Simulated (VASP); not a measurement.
# Nb (Im-3m) in VASP: relaxation of volume and atoms at fixed shape with PBEsol

Aim: the relaxation of volume and atoms at fixed shape of Nb with PBEsol.

Program: VASP 6.6.1. These are calculated values, not measurements. Logs are shortened: lines on timing, memory, paths and dates and some standing lists are left out, and cuts for length are marked.

### 1 The cell of the first run

Symmetry: Im-3m, No. 229, cubic system. The conventional cell has a = 3.328 Å, b = 3.328 Å, c = 3.328 Å, α = 90.00°, β = 90.00°, γ = 90.00°. Within 3.8 Å of Nb (site symmetry m-3m) lie 14 Nb at 2.88 to 3.33 Å.

### 2 Relaxation of volume and atoms at fixed shape, PBEsol

Input file INCAR:

```
  PREC = Accurate
  ENCUT = 500
  EDIFF = 1E-7
  ISMEAR = -1
  SIGMA = 0.05
  LREAL = F
  LASPH = T
  NELM = 120
  ALGO = Normal
  ISIF = 8
  LWAVE = F
  LCHARG = F
  GGA = PS
  IBRION = 2
  NSW = 60
  EDIFFG = -0.02
  GGA_COMPAT = F
  NELMIN = 4
```

Input file KPOINTS:

```
regular mesh
0
Gamma
  9 9 9
```

Input file POSCAR:

```
Nb
1.0
   -1.6639500000      1.6639500000      1.6639500000
    1.6639500000     -1.6639500000      1.6639500000
    1.6639500000      1.6639500000     -1.6639500000
Nb
1
Direct
    0.0000000000      0.0000000000      0.0000000000
```

Potentials or basis: VASP PAW PBE potentials, release 64 (Nb_sv).

The run is started by

```sh
$ cat potpaw_PBE.64/Nb_sv/POTCAR > POTCAR
$ mpirun -np 1 vasp_std > vasp.out
```

OUTCAR:

```text
PREC = Accurate
   ENCUT = 500
   EDIFF = 1E-7
   ISMEAR = -1
   LREAL = F
   LASPH = T
   NELM = 120
   ISIF = 8
   GGA = PS
   IBRION = 2
   NSW = 60
   EDIFFG = -0.02
   NELMIN = 4

 ion  position               nearest neighbor table
   1  0.000  0.000  0.000-

  LATTYP: Found a body centered cubic cell.
 ALAT       =     3.3279000000

  Lattice vectors:

 A1 = (  -1.6639500000,   1.6639500000,   1.6639500000)
 A2 = (   1.6639500000,  -1.6639500000,   1.6639500000)
 A3 = (   1.6639500000,   1.6639500000,  -1.6639500000)

Analysis of symmetry for initial positions (statically):
=====================================================================
 Subroutine PRICEL returns:
 Original cell was already a primitive cell.

 Routine SETGRP: Setting up the symmetry group for a
 body centered cubic supercell.

 Subroutine GETGRP returns: Found 48 space group operations
 (whereof 48 operations were pure point group operations)
 out of a pool of 48 trial point group operations.

The static configuration has the point symmetry O_h .

Analysis of symmetry for dynamics (positions and initial velocities):
=====================================================================
 Subroutine PRICEL returns:
 Original cell was already a primitive cell.

 Routine SETGRP: Setting up the symmetry group for a
 body centered cubic supercell.

 Subroutine GETGRP returns: Found 48 space group operations
 (whereof 48 operations were pure point group operations)
 out of a pool of 48 trial point group operations.

The dynamic configuration has the point symmetry O_h .

 Subroutine INISYM returns: Found 48 space group operations
 (whereof 48 operations are pure point group operations),
 and found     1 'primitive' translations

----------------------------------------------------------------------------------------

                                     Primitive cell

  volume of cell :      18.4281

  direct lattice vectors                    reciprocal lattice vectors
    -1.663950000  1.663950000  1.663950000     0.000000000  0.300489798  0.300489798
     1.663950000 -1.663950000  1.663950000     0.300489798  0.000000000  0.300489798
     1.663950000  1.663950000 -1.663950000     0.300489798  0.300489798  0.000000000

  length of vectors
     2.882045941  2.882045941  2.882045941     0.424956748  0.424956748  0.424956748

  position of ions in fractional coordinates (direct lattice)
     0.000000000  0.000000000  0.000000000

  ion indices of the primitive-cell ions
   primitive index   ion index
                 1           1

----------------------------------------------------------------------------------------

 KPOINTS: regular mesh

Automatic generation of k-mesh.
 Grid dimensions read from file:
 generate k-points for:    9    9    9

 Generating k-lattice:

  Cartesian coordinates                     Fractional coordinates (reciprocal lattice)
     0.000000000  0.033387755  0.033387755     0.111111111  0.000000000  0.000000000
     0.033387755  0.000000000  0.033387755     0.000000000  0.111111111  0.000000000
     0.033387755  0.033387755  0.000000000     0.000000000  0.000000000  0.111111111

  Length of vectors
     0.047217416  0.047217416  0.047217416

  Shift w.r.t. Gamma in fractional coordinates (k-lattice)
     0.000000000  0.000000000  0.000000000

 Subroutine IBZKPT returns following result:
 ===========================================

 Found     35 irreducible k-points:

 Following reciprocal coordinates:
            Coordinates               Weight
  0.000000  0.000000  0.000000      1.000000
  0.111111  0.000000  0.000000     12.000000
  0.222222  0.000000  0.000000     12.000000
  0.333333  0.000000  0.000000     12.000000
  0.444444  0.000000  0.000000     12.000000
  0.111111  0.111111  0.000000     24.000000
[... 16 lines left out ...]
 -0.333333  0.444444  0.111111     48.000000
 -0.444444 -0.444444  0.111111     24.000000
 [... further k-points ...]
   k-points           NKPTS =     35   k-points in BZ     NKDIM =     35   number of bands    NBANDS=     10
   number of dos      NEDOS =    301   number of ions     NIONS =      1
   total plane-waves  NPLWV =  13824
   dimension x,y,z NGX =    24 NGY =   24 NGZ =   24
   dimension x,y,z NGXF=    48 NGYF=   48 NGZF=   48
   ions per type =               1
   NGX,Y,Z   is equivalent  to a cutoff of  13.84, 13.84, 13.84 a.u.
   NGXF,Y,Z  is equivalent  to a cutoff of  27.69, 27.69, 27.69 a.u.
 SYSTEM =  unknown system
   PREC   = accura    normal or accurate (medium, high low for compatibility)
   ISTART =      0    job   : 0-new  1-cont  2-samecut
   ICHARG =      2    charge: 1-file 2-atom 10-const
   ISPIN  =      1    spin polarized calculation?
   LNONCOLLINEAR =      F non collinear calculations
   LSORBIT =      F    spin-orbit coupling
   LASPH  =      T    aspherical Exc in radial PAW
   ENCUT  =  500.0 eV  36.75 Ry    6.06 a.u.   5.25  5.25  5.25*2*pi/ulx,y,z
   NELM   =    120;   NELMIN=  4; NELMDL= -5     # of ELM steps
   EDIFF  = 0.1E-06   stopping-criterion for ELM
   LREAL  =      F    real-space projection
   EDIFFG = -.2E-01   stopping-criterion for IOM
   NSW    =     60    number of steps for IOM
   IBRION =      2    ionic relax: 0-MD 1-quasi-New 2-CG
   NFREE  =      1    steps in history (QN), initial steepest desc. (CG)
   ISIF   =      8    stress and relaxation
   ISYM   =      2    0-nonsym 1-usesym 2-fastsym
   POTIM  = 0.5000    time-step for ionic-motion
   TEBEG  =    0.0;   TEEND  =   0.0 temperature during run
   PSTRESS=    0.0 pullay stress
   NELECT =      13.0000    total number of electrons
   NUPDOWN=      -1.0000    fix difference up-down
   EMIN   =  10.00;   EMAX   =-10.00  energy-range for DOS
   EFERMI =   0.00;   METHOD = LEGACY
   ISMEAR =    -1;   SIGMA  =   0.05  broadening in eV -4-tet -1-fermi 0-gaus
   EFERMI_NEDOS =   21; number of points for ismear=-14 and -15
   IALGO  =     38    algorithm
   IMIX   =      4    mixing-type and parameters
     AMIX     =   0.40;   BMIX     =  1.00
     AMIX_MAG =   1.60;   BMIX_MAG =  1.00
  volume/ion in A,a.u.               =      18.43       124.36
  Fermi-wavevector in a.u.,A,eV,Ry     =   1.457345  2.753983 28.896790  2.123854
  Thomas-Fermi vector in A             =   2.574157
   LORBIT       =      0    0 simple, 1 ext, 2 COOP (PROOUT), +10 PAW based schemes
   GGA     = PS    functional components
   LHFCALC =     F    Hartree Fock is set to
   AEXX    =    0.0000 exact exchange contribution
   IVDW    =     0    specifies the selected vdW correction
   LEPSILON=     F    determine dielectric tensor
   LRPA    =     F    only Hartree local field effects (RPA)
 conjugate gradient relaxation of ions
 non-spin polarized calculation
  energy-cutoff  :      500.00
  volume of cell :       18.43
 maximum number of plane-waves:       477
 NGX is ok and might be reduce to    24

--------------------------------------- Ionic step        1  -------------------------------------------

 number of electron      12.9999999 magnetization

 Free energy of the ion-electron system (eV)
  ---------------------------------------------------
  ext. energy  EPLUGINS =         0.00000000
  ---------------------------------------------------
  free energy    TOTEN  =       -10.94097544 eV

  energy without entropy =      -10.92881880  energy(sigma->0) =      -10.93489712

------------------------ aborting loop because EDIFF is reached ----------------------------------------

  FORCE on cell =-STRESS in cart. coord.  units (eV):
  Direction    XX          YY          ZZ          XY          YZ          ZX
  --------------------------------------------------------------------------------------
  -------------------------------------------------------------------------------------
  Total       -1.0420003     -1.0420003     -1.0420003      0.0000000      0.0000000     -0.0000000
  in kB      -90.5936210    -90.5936210    -90.5936210      0.0000000      0.0000000     -0.0000000
  external PRESSURE =     -90.5936210 kB  Pullay stress =       0.0000000 kB

 VOLUME and BASIS-vectors are now :
 -----------------------------------------------------------------------------
  energy-cutoff  :      500.00
  volume of cell :       18.43
      direct lattice vectors                 reciprocal lattice vectors
    -1.663950000  1.663950000  1.663950000     0.000000000  0.300489798  0.300489798
     1.663950000 -1.663950000  1.663950000     0.300489798  0.000000000  0.300489798
     1.663950000  1.663950000 -1.663950000     0.300489798  0.300489798  0.000000000
[... 71 lines left out ...]
 POSITION                                       TOTAL-FORCE (eV/Angst)
 -----------------------------------------------------------------------------------
      0.00000      0.00000      0.00000        -0.000000      0.000000     -0.000000
 -----------------------------------------------------------------------------------
    total drift:                                0.000000      0.000000     -0.000000

  FREE ENERGIE OF THE ION-ELECTRON SYSTEM (eV)
  ---------------------------------------------------
  free  energy   TOTEN  =       -10.9697155345 eV

  energy  without entropy=      -10.9585873425  energy(sigma->0) =      -10.96415144

--------------------------------------- Ionic step        4  -------------------------------------------

 number of electron      13.0000001 magnetization

 Free energy of the ion-electron system (eV)
  ---------------------------------------------------
  ext. energy  EPLUGINS =         0.00000000
  ---------------------------------------------------
  free energy    TOTEN  =       -10.96974120 eV

  energy without entropy =      -10.95865912  energy(sigma->0) =      -10.96420016

 E-fermi :  11.4972     XC(G=0): -12.7922

 val. band max:       11.4667456300   @ k =  -0.2222   0.3333   0.1111
 cond. band min:      11.5065402487   @ k =   0.3333   0.2222   0.0000
 fundamental gap:      0.0397946186
 Fermi energy:        11.4971985757

 k-point     1 :       0.0000    0.0000    0.0000
  band No.  band energies     occupation
      1     -42.7390      2.00000
      2     -17.9835      2.00000
      3     -17.9835      2.00000
      4     -17.9835      2.00000
      5       5.4594      2.00000
      6      11.8453      0.00189
      7      11.8453      0.00189
      8      11.8453      0.00189
      9      14.8617      0.00000
     10      14.8617      0.00000

 k-point     2 :       0.1111    0.0000    0.0000
  band No.  band energies     occupation
      1     -42.7068      2.00000
      2     -18.1739      2.00000
      3     -18.0410      2.00000
      4     -17.9853      2.00000
      5       5.9742      2.00000
      6      11.5312      0.67229
      7      11.7447      0.01406
      8      12.3516      0.00000
      9      14.4472      0.00000
     10      14.8670      0.00000
[... 274 lines left out ...]
 k-point    24 :      -0.4444   -0.4444    0.1111
  band No.  band energies     occupation
      1     -42.4105      2.00000
      2     -19.3348      2.00000
      3     -18.6917      2.00000
      4     -18.2225      2.00000
      5       8.6191      2.00000
      6      10.5760      2.00000
      7      11.0187      1.99986
      8      13.8437      0.00000
      9      16.8625      0.00000
     10      19.8405      0.00000

 [... further k-points ...]

------------------------ aborting loop because EDIFF is reached ----------------------------------------

  FORCE on cell =-STRESS in cart. coord.  units (eV):
  Direction    XX          YY          ZZ          XY          YZ          ZX
  --------------------------------------------------------------------------------------
  -------------------------------------------------------------------------------------
  Total       -0.0034761     -0.0034761     -0.0034761     -0.0000000     -0.0000000      0.0000000
  in kB       -0.3190538     -0.3190538     -0.3190538     -0.0000000     -0.0000000      0.0000000
  external PRESSURE =      -0.3190538 kB  Pullay stress =       0.0000000 kB

 VOLUME and BASIS-vectors are now :
 -----------------------------------------------------------------------------
  energy-cutoff  :      500.00
  volume of cell :       17.46
      direct lattice vectors                 reciprocal lattice vectors
    -1.634159643  1.634159643  1.634159643     0.000000000  0.305967659  0.305967659
     1.634159643 -1.634159643  1.634159643     0.305967659  0.000000000  0.305967659
     1.634159643  1.634159643 -1.634159643     0.305967659  0.305967659  0.000000000

 POSITION                                       TOTAL-FORCE (eV/Angst)
 -----------------------------------------------------------------------------------
      0.00000      0.00000      0.00000        -0.000000      0.000000     -0.000000
 -----------------------------------------------------------------------------------
    total drift:                                0.000000      0.000000      0.000000

  FREE ENERGIE OF THE ION-ELECTRON SYSTEM (eV)
  ---------------------------------------------------
  free  energy   TOTEN  =       -10.9697412028 eV

  energy  without entropy=      -10.9586591224  energy(sigma->0) =      -10.96420016

 reached required accuracy - stopping structural energy minimisation
```

Run time: 22 s. Hardware: 1 thread of Intel Xeon 8481C, shared host; peak memory 0.15 GiB.

Results:

```yaml
Free_energy: -10.9697 eV
Relaxed_volume: 17.46 Å³/atom
Relaxed_cell: a = 2.830 Å, b = 2.830 Å, c = 2.830 Å, α = 109.47°, β = 109.47°, γ = 109.47°
Space_group_after_relaxing_to_0.1_Å: Im-3m (No. 229)
Energy_gained_by_relaxing: 28.8 meV/atom
Ionic_steps: 4
Pressure_after_relaxing: 0.0 GPa
Band_gap_on_the_k_mesh: zero (an odd number of electrons rules out a gap without spin polarisation)
```

The path:
| step | energy change (eV) | largest force (eV/Å) | pressure (GPa) | volume (Å³) |
| --- | --- | --- | --- | --- |
| 1 | 0.0000 | 0.0000 | -9.06 | 18.43 |
| 2 | 0.0795 | 0.0000 | 22.71 | 15.79 |
| 3 | -0.0287 | 0.0000 | -0.29 | 17.48 |
| 4 | -0.0288 | 0.0000 | -0.03 | 17.46 |

Final structure:
```yaml
crystal:
  lattice:
    - [-1.63416, 1.63416, 1.63416]
    - [1.63416, -1.63416, 1.63416]
    - [1.63416, 1.63416, -1.63416]
  atoms:
    - { symbol: Nb, position: [0.00000, 0.00000, 0.00000] }
```

Caveat: the PAW data sets were made with another functional, which shifts forces and pressure a little.

The gap in the log of VASP goes by the Fermi energy; the results here count the filled bands.